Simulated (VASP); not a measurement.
Input of a VASP 6.6.1 run:

INCAR

```
  ALGO = Normal
  EDIFF = 1E-6
  ENCUT = 520
  GGA = PE
  ISIF = 2
  ISMEAR = -1
  LASPH = True
  LCHARG = False
  LREAL = False
  LWAVE = False
  NBANDS = 16
  NELM = 60
  PREC = Accurate
  SIGMA = 0.01
```

The input KPOINTS:

```
k-points
0
Gamma
  10 10 6
```

POSCAR

```
AlN
1.0
    3.1297569663      0.0000000289      0.0000000000
   -1.5648785082      2.7104490260      0.0000000000
    0.0000000000      0.0000000000      5.0174032534
Al N
2 2
Direct
    0.6666666667      0.3333333333      0.4992353735
    0.3333333333      0.6666666667      0.9992353735
    0.6666666667      0.3333333333      0.8807646265
    0.3333333333      0.6666666667      0.3807646265
```

Potentials or basis: VASP PAW PBE potentials, release 64 (Al, N).

Run with:

```bash
$ cat potpaw_PBE.64/Al/POTCAR potpaw_PBE.64/N/POTCAR > POTCAR
$ mpirun -np 1 vasp_std > vasp.out
```

**Question.** Predict the pressure.

**Answer.** -0.2 GPa.

**Question.** What does it give for the band gap on the k mesh?

**Answer.** 4.05 eV.

A k mesh can miss the band edges.

The PBE single point behind this (4 atoms in its input) took 20 s of wall time on one MPI rank of Intel Xeon Platinum 8488C (Sapphire Rapids). The host was shared with other jobs.
